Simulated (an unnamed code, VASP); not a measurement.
## One calculation of Ni2O, two programs

Contents of INCAR:

```
PREC     = Accurate       # precision mode
ENCUT    = 700            # plane-wave cutoff, eV
EDIFF    = 1E-6           # SCF threshold, eV
ISMEAR   = 0              # smearing method
SIGMA    = 0.2            # smearing width, eV
LREAL    = False          # projectors in reciprocal space
LASPH    = True           # aspherical terms in the spheres
NELM     = 120            # most SCF steps
ALGO     = Normal         # electronic algorithm
ISIF     = 2              # what is computed and relaxed
LWAVE    = False          # write WAVECAR
LCHARG   = False          # write CHGCAR
GGA      = PE             # functional
NBANDS   = 96             # bands
GGA_COMPAT= False
```

File KPOINTS:

```
Automatic mesh
0
Gamma
  12 12 1
```

POSCAR

```
Ni2O
1.0
    2.6412983717      0.0000000000      0.0000000000
   -1.3206491858      2.2874314889      0.0000000000
    0.0000000000      0.0000000000     20.2549694215
Ni O
8 4
Direct
    0.3333333333      0.6666666667      0.4327894359
    0.3333333333      0.6666666667      0.9327894359
    0.3333333333      0.6666666667      0.3172105641
    0.3333333333      0.6666666667      0.8172105641
    0.6666666667      0.3333333333      0.0672105641
    0.6666666667      0.3333333333      0.5672105641
    0.6666666667      0.3333333333      0.1827894359
    0.6666666667      0.3333333333      0.6827894359
    0.0000000000      1.0000000000      0.0000000000
    0.0000000000      1.0000000000      0.5000000000
    0.0000000000      0.0000000000      0.2500000000
    0.0000000000      0.0000000000      0.7500000000
```

Input for the unnamed code:

```yaml
crystal:
  lattice:
    - [2.6412983717, 0.0, 0.0]
    - [-1.3206491858, 2.2874314889, 0.0]
    - [0.0, 0.0, 20.2549694215]
  atoms:
    - { symbol: Ni, position: [0.3333333333, 0.6666666667, 0.4327894359] }
    - { symbol: Ni, position: [0.3333333333, 0.6666666667, 0.9327894359] }
    - { symbol: Ni, position: [0.3333333333, 0.6666666667, 0.3172105641] }
    - { symbol: Ni, position: [0.3333333333, 0.6666666667, 0.8172105641] }
    - { symbol: Ni, position: [0.6666666667, 0.3333333333, 0.0672105641] }
    - { symbol: Ni, position: [0.6666666667, 0.3333333333, 0.5672105641] }
    - { symbol: Ni, position: [0.6666666667, 0.3333333333, 0.1827894359] }
    - { symbol: Ni, position: [0.6666666667, 0.3333333333, 0.6827894359] }
    - { symbol: O, position: [0.0, 1.0, 0.0] }
    - { symbol: O, position: [0.0, 1.0, 0.5] }
    - { symbol: O, position: [0.0, 0.0, 0.25] }
    - { symbol: O, position: [0.0, 0.0, 0.75] }
basis:
  ecutwfc: 420
kpoints:
  mp_grid: { grid: [12, 12, 1] }
hamiltonian:
  xc: pbe
scf:
  occupations: { method: gaussian, width: 0.2 }
  lower_state_search: "off"
output:
  forces: true
  stress: true
  eigenvalues: true
```

Alike in both runs: task single point; functional PBE; k mesh 12 × 12 × 1; occupations gaussian, width 0.2 eV; no spin polarisation.

```csv
,VASP,unnamed code
version,VASP 6.6.1,unnamed code
potentials or method,"VASP PAW PBE potentials, release 64 (Ni_sv_GW, O)","scalar-relativistic, plane waves, PAW"
plane-wave cutoff (eV),700,420
valence electrons in the cell,168,168
```

The unnamed code gave:

```
gap on the k mesh at the Fermi level (eV)                     : none
pressure (GPa)                                                : 0.2
traceless stress, the component that is largest in VASP (GPa) : -0.07
rms of the force components (eV/Å)                            : 0.026
```

Estimate VASP's values.

gap on the k mesh at the Fermi level (eV): none; pressure (GPa): -0.4; traceless stress, the component that is largest in VASP (GPa): 0.04; rms of the force components (eV/Å): 0.033.

Atom by atom the forces differ by 0.007 eV/Å (rms over components). A gap of «none» marks a metal or a gap that the smearing closes.

Time and hardware:

|  | unnamed code | VASP |
| --- | --- | --- |
| wall time | 11 s | not given |
| run on | 1 thread | 1 core |
| processor | Arm Neoverse V2 | Intel Xeon Platinum 8375C (Ice Lake) |
| launch command | `dft run input.yaml --threads 1 --pin off --max-ram 2560MiB --backend cpu --events-out ev --progress --plain --runs-dir out` | `mpirun -np 1 vasp_std > vasp.out` |

Each run was timed once on a host shared with other jobs, which can slow it. A time includes anything else that the run computed. The unnamed code was a development build. These times show the scale of the cost.
